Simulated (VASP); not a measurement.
PbO2: single point with PBEsol

Crystal: PbO2.

```
Pb O
1.0
     0.00000    2.57000    2.57000
     2.57000    0.00000    2.57000
     2.57000    2.57000    0.00000
Pb O
1 2
Direct
  0.00000 0.00000 0.00000
  0.25000 0.25000 0.25000
  0.75000 0.75000 0.75000
```

- Program: VASP 6.6.1
- Task: single point
- Functional: PBEsol
- Potentials or basis: VASP PAW PBE potentials, release 64 (Pb_d, O)
- Cutoff: 600 eV
- k mesh: 6 × 6 × 6
- Occupations: fermi-dirac, width 0.15 eV
- Spin: non-collinear spin, zero start, spin-orbit coupling
- Starting moments: [[0.0, 0.0, 0.0], [0.0, 0.0, 0.0], [0.0, 0.0, 0.0]] μB
- Dipole correction: no
- Further INCAR settings: ALGO = Normal; EDIFF = 1e-06; NBANDS = 39

The pressure is 21.7 GPa, the net moment is 0.00 μB per cell and the valence electrons inside the program's atomic spheres are Pb 11.88; O 5.01.

Moments on the atoms (μB; x, y, z):
```
Pb  0.00 0.00 0.00
O   0.00 0.00 0.00
O   0.00 0.00 0.00
```

Run time: 68 s on 1 thread of Intel Xeon 8481C (shared host), peak memory 0.29 GiB.

Caveat: the cell stands under pressure; the PAW data sets were made with another functional, which shifts forces and pressure a little.
